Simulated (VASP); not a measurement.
# Ga4AsP3: single point with PBE

Crystal: Ga4AsP3.

```
CELL_PARAMETERS angstrom
5.40802 0.00000 0.00000
0.00000 5.40802 0.00000
0.00000 0.00000 5.40802
ATOMIC_POSITIONS crystal
Ga 0.75000 0.75000 0.75000
Ga 0.75000 0.25000 0.25000
Ga 0.25000 0.75000 0.25000
Ga 0.25000 0.25000 0.75000
P 0.50000 0.50000 0.00000
P 0.50000 0.00000 0.50000
P 0.00000 0.50000 0.50000
As 0.00000 0.00000 0.00000
```

| Item | Value |
| --- | --- |
| Program | VASP 6.6.1 |
| Task | single point |
| Functional | PBE |
| Potentials or basis | VASP PAW PBE potentials, release 64 (Ga_d, P, As) |
| Cutoff | 520 eV |
| k mesh | 4 × 4 × 4 |
| Occupations | gaussian, width 0.1 eV |
| Spin | no spin polarisation |

The pressure is 7.7 GPa. The band gap on the k mesh is 1.50 eV.

Levels at points of the mesh, in eV from the valence-band top:
```
           k point  band 32  band 33  band 34  band 35  band 36  band 37  band 38  band 39  band 40  band 41
(0.00, 0.00, 0.00)    -2.85    -2.85     0.00     0.00     0.00     1.50     1.50     1.50     1.73     1.73
(0.50, 0.00, 0.00)    -3.65    -1.84    -1.84    -1.78    -1.78     2.05     2.12     3.69     3.74     4.66
(0.50, 0.50, 0.00)    -3.60    -1.34    -1.33    -1.25    -1.25     3.10     3.10     3.13     3.30     5.68
(0.50, 0.50, 0.50)    -1.24    -1.24    -1.11    -1.11    -1.11     1.63     1.67     1.67     1.67     4.59
```

It took 98 s on 1 thread of Oxide Virtual Turin-like Processor (shared host), peak memory 0.23 GiB.

Caveat: the cell stands under pressure. A k mesh can miss the band edges.
